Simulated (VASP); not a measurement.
System: WS2, a slab with vacuum.

```
CELL_PARAMETERS angstrom
3.08490 0.00000 0.00000
-1.54245 2.67160 0.00000
0.00000 0.00000 30.83257
ATOMIC_POSITIONS crystal
W 0.33333 0.66667 0.29190
S 0.66667 0.33333 0.34356
S 0.66667 0.33333 0.24024
```

This cell differs from its parent crystal: strain -3.0%.

Base run:

* Program: VASP 6.6.1
* Functional: PBE
* Potentials or basis: VASP PAW PBE potentials, release 64 (W_sv, S)
* Cutoff: 520 eV
* k mesh: 12 × 12 × 1
* Occupations: fermi-dirac, width 0.02 eV
* Spin: no spin polarisation

Its results: band gap on the k mesh 1.89 eV (least direct gap 2.27 eV); largest force 0.329 eV/Å.

Problem. The run is repeated on the same cell with these changes: functional from PBE to r2SCAN; occupations from fermi-dirac, width 0.02 eV to gaussian, width 0.01 eV. What comes out?

Solution. Band gap on the k mesh 2.06 eV (least direct gap 2.41 eV); largest force 0.031 eV/Å.

Caveats: spin-orbit coupling is left out, which moves the levels of the heavy elements; the PAW data sets were made with another functional, which shifts forces and pressure a little (at least some runs).

A k mesh can miss the band edges.

Wall time of the runs with 3 atoms in the input: PBE single point, 4.5 min; r2SCAN single point, 18 min. They ran on one MPI rank of AMD EPYC 7R13. Launch command: `mpirun -np 1 vasp_std > vasp.out`. The times give a sense of scale, and aren't a controlled comparison. The hosts were shared with other jobs.
